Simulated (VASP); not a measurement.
# TiGa10O18 (a cell with a defect) in VASP: single point with PBE

Aim: the single point of TiGa10O18 (a cell with a defect) with PBE.

Program: VASP 6.6.1. These are calculated values, not measurements. Logs are shortened: lines on timing, memory, paths and dates and some standing lists are left out, and cuts for length are marked.

### Step 1. The cell of the first run

The cell holds a defect, 29 atoms: a = 9.250 Å, b = 5.877 Å, c = 6.416 Å, α = 103.29°, β = 103.90°, γ = 90.00°.

### Step 2. Single point, PBE

File INCAR:

```
ALGO     = Normal         # electronic algorithm
EDIFF    = 1E-6           # SCF threshold, eV
ENCUT    = 520            # plane-wave cutoff, eV
GGA      = PE             # functional
GGA_COMPAT= F            
ISIF     = 2              # what is computed and relaxed
ISMEAR   = -1             # smearing method
LASPH    = T              # aspherical terms in the spheres
LCHARG   = F              # write CHGCAR
LREAL    = F              # projectors in reciprocal space
LWAVE    = F              # write WAVECAR
NBANDS   = 145            # bands
NELECT   = 252.0        
NELM     = 120            # most SCF steps
PREC     = Accurate       # precision mode
SIGMA    = 0.01           # smearing width, eV
```

File KPOINTS:

```
Automatic mesh
0
Gamma
  2 2 2
  0.5 0.5 0.5
```

File POSCAR:

```
TiGa10O18
1.0
    0.0000000000      9.2496621800      0.0000000000
   -1.3977182400      0.0000000000      5.7085775500
    6.2279771500     -1.5416103600      0.0067278600
Ti Ga O
1 10 18
Direct
    0.3523142400      0.7021731800      0.7854643100
    0.2104531600      0.3202480000      0.2993506200
    0.2953614600      0.2056967500      0.8242534800
    0.0477802700      0.7836344800      0.1406540400
    0.5532525900      0.3251205600      0.3293408600
    0.6312699400      0.1901619800      0.8141801500
    0.3891573900      0.8109849400      0.2639164500
    0.7712898200      0.6830689400      0.6766437300
    0.8925178100      0.3286456100      0.3167268400
    0.9495591100      0.1980882500      0.7936676900
    0.7151973100      0.8038434700      0.1901814600
    0.2194150200      0.7508056700      0.0057888300
    0.1503766900      0.2384783100      0.9716010100
    0.2680308800      0.4136184400      0.6439478300
    0.0587035500      0.5483107900      0.2949225300
    0.0581894600      0.0954022000      0.3043225900
    0.2758377200      0.9104234500      0.6402447000
    0.5070248000      0.7617949600      0.0470753900
    0.4900298500      0.2597552800      0.9904857600
    0.6189771200      0.4196782700      0.6527793500
    0.3853604900      0.5423604400      0.3501178000
    0.3869698500      0.1243342100      0.3401673000
    0.5927458200      0.8797787600      0.6690673100
    0.8426486200      0.7470374100      0.0024761800
    0.8254712300      0.2578780200      0.9921258200
    0.9273592600      0.4276527300      0.6357542500
    0.7169023600      0.5628743700      0.3338762700
    0.7183000200      0.1173057600      0.3058277400
    0.9068870700      0.8997025500      0.6385818200
```

Potentials or basis: VASP PAW PBE potentials, release 64 (Ti_sv, Ga_d, O).

Run with:

```
$ cat potpaw_PBE.64/Ti_sv/POTCAR potpaw_PBE.64/Ga_d/POTCAR potpaw_PBE.64/O/POTCAR > POTCAR
$ mpirun -np 1 vasp_std > vasp.out
```

OUTCAR:

```text
EDIFF = 1E-6
   ENCUT = 520
   GGA = PE
   ISIF = 2
   ISMEAR = -1
   LASPH = T
   LREAL = F
   NELECT = 252.0
   NELM = 120
   PREC = Accurate

 ion  position               nearest neighbor table
   1  0.352  0.702  0.785-  17 1.75  14 1.81  18 1.89  12 2.06
   2  0.210  0.320  0.299-  15 1.94  16 1.94  13 1.98  21 1.99  22 2.00  14 2.09
   3  0.295  0.206  0.824-  13 1.80  17 1.84  19 1.84  14 1.85
   4  0.048  0.784  0.141-  15 1.87  16 1.88  24 1.88  12 1.97
   5  0.553  0.325  0.329-  20 1.96  22 1.96  28 1.97  21 2.02  27 2.05  19 2.05
   6  0.631  0.190  0.814-  23 1.84  20 1.87  25 1.87  19 1.91
   7  0.389  0.811  0.264-  21 1.79  22 1.79  18 1.94  12 1.95
   8  0.771  0.683  0.677-  29 1.88  24 1.98  23 2.01  20 2.05  27 2.08  26 2.10
   9  0.893  0.329  0.317-  26 1.94  25 1.97  28 2.01  15 2.06  16 2.06  27 2.14
  10  0.950  0.198  0.794-  29 1.80  26 1.85  25 1.89  13 1.91
  11  0.715  0.804  0.190-  28 1.82  24 1.86  27 1.86  18 1.91
  12  0.219  0.751  0.006-   7 1.95   4 1.97   1 2.06
  13  0.150  0.238  0.972-   3 1.80  10 1.91   2 1.98
  14  0.268  0.414  0.644-   1 1.81   3 1.85   2 2.09
  15  0.059  0.548  0.295-   4 1.87   2 1.94   9 2.06
  16  0.058  0.095  0.304-   4 1.88   2 1.94   9 2.06
  17  0.276  0.910  0.640-   1 1.75   3 1.84
  18  0.507  0.762  0.047-   1 1.89  11 1.91   7 1.94
  19  0.490  0.260  0.990-   3 1.84   6 1.91   5 2.05
  20  0.619  0.420  0.653-   6 1.87   5 1.96   8 2.05
  21  0.385  0.542  0.350-   7 1.79   2 1.99   5 2.02
  22  0.387  0.124  0.340-   7 1.79   5 1.96   2 2.00
  23  0.593  0.880  0.669-   6 1.84   8 2.01
  24  0.843  0.747  0.002-  11 1.86   4 1.88   8 1.98
  25  0.825  0.258  0.992-   6 1.87  10 1.89   9 1.97
  26  0.927  0.428  0.636-  10 1.85   9 1.94   8 2.10
  27  0.717  0.563  0.334-  11 1.86   5 2.05   8 2.08   9 2.14
  28  0.718  0.117  0.306-  11 1.82   5 1.97   9 2.01
  29  0.907  0.900  0.639-  10 1.80   8 1.88

  LATTYP: Found a triclinic cell.
 ALAT       =     5.8771994966
 B/A-ratio  =     1.6412011407
 C/A-ratio  =     2.7541529852
 COS(alpha) =     0.0064926560
 COS(beta)  =     0.5439765005
 COS(gamma) =     0.7621873503

  Lattice vectors:

 A1 = (   1.3977182400,   0.0000000000,  -5.7085775500)
 A2 = (   7.6256953900,  -1.5416103600,  -5.7018496900)
 A3 = (  -9.6605178200,  -6.1664414600, -11.4306108200)

Analysis of symmetry for initial positions (statically):
=====================================================================
 Subroutine PRICEL returns:
 Original cell was already a primitive cell.

 Routine SETGRP: Setting up the symmetry group for a
 triclinic supercell.

 Subroutine GETGRP returns: Found  1 space group operations
 (whereof  1 operations were pure point group operations)
 out of a pool of  2 trial point group operations.

The static configuration has the point symmetry C_1 .

Analysis of symmetry for dynamics (positions and initial velocities):
=====================================================================
 Subroutine PRICEL returns:
 Original cell was already a primitive cell.

 Routine SETGRP: Setting up the symmetry group for a
 triclinic supercell.

 Subroutine GETGRP returns: Found  1 space group operations
 (whereof  1 operations were pure point group operations)
 out of a pool of  2 trial point group operations.

The dynamic configuration has the point symmetry C_1 .

 Subroutine INISYM returns: Found  1 space group operations
 (whereof  1 operations are pure point group operations),
 and found     1 'primitive' translations

----------------------------------------------------------------------------------------

                                     Primitive cell

  volume of cell :     328.9392

  direct lattice vectors                    reciprocal lattice vectors
     0.000000000  9.249662180  0.000000000     0.026753887  0.108112056  0.006550563
    -1.397718240  0.000000000  5.708577550    -0.000189185  0.000000000  0.175128666
     6.227977150 -1.541610360  0.006727860     0.160523321  0.000000000  0.039303377

  length of vectors
     9.249662180  5.877199497  6.415941641     0.111565663  0.175128768  0.165264914

  position of ions in fractional coordinates (direct lattice)
     0.352314240  0.702173180  0.785464310
     0.210453160  0.320248000  0.299350620
     0.295361460  0.205696750  0.824253480
     0.047780270  0.783634480  0.140654040
     0.553252590  0.325120560  0.329340860
     0.631269940  0.190161980  0.814180150
[... 21 lines left out ...]
     0.718300020  0.117305760  0.305827740
     0.906887070  0.899702550  0.638581820

  ion indices of the primitive-cell ions
   primitive index   ion index
                 1           1
                 2           2
                 3           3
                 4           4
                 5           5
                 6           6
[... 21 lines left out ...]
                28          28
                29          29

----------------------------------------------------------------------------------------

 KPOINTS: Automatic mesh

Automatic generation of k-mesh.
 Grid dimensions read from file:
 generate k-points for:    2    2    2

 Generating k-lattice:

  Cartesian coordinates                     Fractional coordinates (reciprocal lattice)
     0.013376943  0.054056028  0.003275281     0.500000000  0.000000000  0.000000000
    -0.000094593  0.000000000  0.087564333     0.000000000  0.500000000  0.000000000
     0.080261660  0.000000000  0.019651688     0.000000000 -0.000000000  0.500000000

  Length of vectors
     0.055782831  0.087564384  0.082632457

  Shift w.r.t. Gamma in fractional coordinates (k-lattice)
     0.500000000  0.500000000  0.500000000

 Subroutine IBZKPT returns following result:
 ===========================================

 Found      4 irreducible k-points:

 Following reciprocal coordinates:
            Coordinates               Weight
  0.250000  0.250000  0.250000      2.000000
 -0.250000  0.250000  0.250000      2.000000
  0.250000 -0.250000  0.250000      2.000000
 -0.250000 -0.250000  0.250000      2.000000
   k-points           NKPTS =      4   k-points in BZ     NKDIM =      4   number of bands    NBANDS=    145
   number of dos      NEDOS =    301   number of ions     NIONS =     29
   total plane-waves  NPLWV = 161280
   dimension x,y,z NGX =    70 NGY =   48 NGZ =   48
   dimension x,y,z NGXF=   140 NGYF=   96 NGZF=   96
   ions per type =               1  10  18
   NGX,Y,Z   is equivalent  to a cutoff of  12.58, 13.58, 12.44 a.u.
   NGXF,Y,Z  is equivalent  to a cutoff of  25.16, 27.16, 24.87 a.u.
 SYSTEM =  unknown system
   PREC   = accura    normal or accurate (medium, high low for compatibility)
   ISTART =      0    job   : 0-new  1-cont  2-samecut
   ICHARG =      2    charge: 1-file 2-atom 10-const
   ISPIN  =      1    spin polarized calculation?
   LNONCOLLINEAR =      F non collinear calculations
   LSORBIT =      F    spin-orbit coupling
   LASPH  =      T    aspherical Exc in radial PAW
   ENCUT  =  520.0 eV  38.22 Ry    6.18 a.u.  17.20 10.93 11.93*2*pi/ulx,y,z
   NELM   =    120;   NELMIN=  2; NELMDL= -5     # of ELM steps
   EDIFF  = 0.1E-05   stopping-criterion for ELM
   LREAL  =      F    real-space projection
[... 7 lines left out ...]
   TEBEG  =    0.0;   TEEND  =   0.0 temperature during run
   PSTRESS=    0.0 pullay stress
   NELECT =     252.0000    total number of electrons
   NUPDOWN=      -1.0000    fix difference up-down
   EMIN   =  10.00;   EMAX   =-10.00  energy-range for DOS
   EFERMI =   0.00;   METHOD = LEGACY
   ISMEAR =    -1;   SIGMA  =   0.01  broadening in eV -4-tet -1-fermi 0-gaus
   EFERMI_NEDOS =   21; number of points for ismear=-14 and -15
   IALGO  =     38    algorithm
   IMIX   =      4    mixing-type and parameters
     AMIX     =   0.40;   BMIX     =  1.00
     AMIX_MAG =   1.60;   BMIX_MAG =  1.00
  volume/ion in A,a.u.               =      11.34        76.54
  Fermi-wavevector in a.u.,A,eV,Ry     =   1.497970  2.830753 30.530307  2.243914
  Thomas-Fermi vector in A             =   2.609789
   LORBIT       =      0    0 simple, 1 ext, 2 COOP (PROOUT), +10 PAW based schemes
   GGA     = PE    functional components
   LHFCALC =     F    Hartree Fock is set to
   AEXX    =    0.0000 exact exchange contribution
   IVDW    =     0    specifies the selected vdW correction
   LEPSILON=     F    determine dielectric tensor
   LRPA    =     F    only Hartree local field effects (RPA)
 non-spin polarized calculation
  energy-cutoff  :      520.00
  volume of cell :      328.94
 maximum number of plane-waves:      8867
 NGX is ok and might be reduce to    70
   NGX = 35   NGY = 21   NGZ = 23

 number of electron     252.0000007 magnetization

 Free energy of the ion-electron system (eV)
  ---------------------------------------------------
  ext. energy  EPLUGINS =         0.00000000
  ---------------------------------------------------
  free energy    TOTEN  =      -169.03726083 eV

  energy without entropy =     -169.03726083  energy(sigma->0) =     -169.03726083

 E-fermi :   3.9969     XC(G=0): -11.1515

 val. band max:        3.5756607225   @ k =  -0.2500   0.2500   0.2500
 cond. band min:       5.8625316614   @ k =  -0.2500  -0.2500   0.2500
 fundamental gap:      2.2868709389
 Fermi energy:         3.9968783466

 k-point     1 :       0.2500    0.2500    0.2500
  band No.  band energies     occupation
      1     -53.7096      2.00000
      2     -30.1056      2.00000
      3     -30.0904      2.00000
      4     -29.9347      2.00000
      5     -15.3723      2.00000
      6     -15.0633      2.00000
[... 130 lines left out ...]
    137       9.3891      0.00000
    138       9.6185      0.00000

 k-point     2 :      -0.2500    0.2500    0.2500
  band No.  band energies     occupation
      1     -53.7096      2.00000
      2     -30.1056      2.00000
      3     -30.0904      2.00000
      4     -29.9347      2.00000
      5     -15.3995      2.00000
      6     -15.0101      2.00000
[... 130 lines left out ...]
    137       9.3140      0.00000
    138       9.6410      0.00000

 k-point     3 :       0.2500   -0.2500    0.2500
  band No.  band energies     occupation
      1     -53.7096      2.00000
      2     -30.1056      2.00000
      3     -30.0904      2.00000
      4     -29.9347      2.00000
      5     -15.4393      2.00000
      6     -15.0714      2.00000
[... 130 lines left out ...]
    137       9.5509      0.00000
    138       9.7517      0.00000

 k-point     4 :      -0.2500   -0.2500    0.2500
  band No.  band energies     occupation
      1     -53.7096      2.00000
      2     -30.1056      2.00000
      3     -30.0904      2.00000
      4     -29.9347      2.00000
      5     -15.4595      2.00000
      6     -15.0170      2.00000
[... 130 lines left out ...]
    137       9.4506      0.00000
    138       9.7152      0.00000
 [bands above 138 left out]

------------------------ aborting loop because EDIFF is reached ----------------------------------------

  FORCE on cell =-STRESS in cart. coord.  units (eV):
  Direction    XX          YY          ZZ          XY          YZ          ZX
  --------------------------------------------------------------------------------------
  -------------------------------------------------------------------------------------
  Total       22.5632031     16.9678636     33.4230112      4.3241037      1.0047007     -2.0583310
  in kB      109.8994942     82.6460505    162.7947950     21.0615845      4.8936357    -10.0255950
  external PRESSURE =     118.4467799 kB  Pullay stress =       0.0000000 kB

 VOLUME and BASIS-vectors are now :
 -----------------------------------------------------------------------------
  energy-cutoff  :      520.00
  volume of cell :      328.94
      direct lattice vectors                 reciprocal lattice vectors
     0.000000000  9.249662180  0.000000000     0.026753887  0.108112056  0.006550563
    -1.397718240  0.000000000  5.708577550    -0.000189185  0.000000000  0.175128666
     6.227977150 -1.541610360  0.006727860     0.160523321  0.000000000  0.039303377

 POSITION                                       TOTAL-FORCE (eV/Angst)
 -----------------------------------------------------------------------------------
      3.91041      2.04791      4.01369         0.043880      0.072703     -0.021354
      1.41673      1.48514      1.83017         0.012626      0.007790      0.017802
      4.84593      1.46132      1.17978        -0.019700     -0.015452     -0.010349
     -0.21931      0.22512      4.47438         0.000276      0.004782     -0.010468
      1.59670      4.60968      1.85819         0.000539      0.003507     -0.019563
      4.80490      4.58389      1.09103         0.001781     -0.002913     -0.018573
[... 21 lines left out ...]
      1.74073      6.17257      0.67171         0.010709     -0.051226     -0.009552
      2.71954      7.40395      5.14032        -0.052482      0.070700      0.004027
 -----------------------------------------------------------------------------------
    total drift:                                0.000451     -0.000119     -0.001768

  FREE ENERGIE OF THE ION-ELECTRON SYSTEM (eV)
  ---------------------------------------------------
  free  energy   TOTEN  =      -169.0372608333 eV

  energy  without entropy=     -169.0372608333  energy(sigma->0) =     -169.03726083
```

Wall time 16 min (1 thread of Intel Xeon 8259CL, shared host); peak memory 0.44 GiB.

What came out:

- Free energy: -169.0373 eV
- Largest force: 0.135 eV/Å

Forces on the atoms (eV/Å):
```
Ti   0.044  0.073 -0.021
Ga   0.013  0.008  0.018
Ga  -0.020 -0.015 -0.010
Ga   0.000  0.005 -0.010
Ga   0.001  0.004 -0.020
Ga   0.002 -0.003 -0.019
Ga   0.053 -0.003  0.042
Ga   0.016  0.012 -0.035
Ga   0.010  0.018 -0.004
Ga  -0.007  0.006 -0.025
Ga  -0.004  0.033  0.020
O   -0.013 -0.073  0.014
O    0.006 -0.006 -0.001
O   -0.034 -0.013 -0.033
O    0.030 -0.044  0.027
O    0.021  0.001 -0.029
O   -0.087 -0.055  0.087
O    0.028  0.057 -0.025
O    0.011  0.016  0.011
O    0.023 -0.041  0.038
O   -0.005 -0.007 -0.038
O   -0.010  0.063  0.001
O   -0.023 -0.059 -0.008
O   -0.024 -0.014 -0.001
O    0.018  0.016 -0.003
O   -0.012  0.030  0.030
O    0.004 -0.027  0.001
O    0.011 -0.051 -0.010
O   -0.052  0.071  0.004
```

Caveat: the k points lie up to 0.55 Å⁻¹ apart; the cell carries a net charge on a neutralising background, which shifts energy and pressure; the cell is charged against a uniform background, so pressure and absolute levels hang on convention.
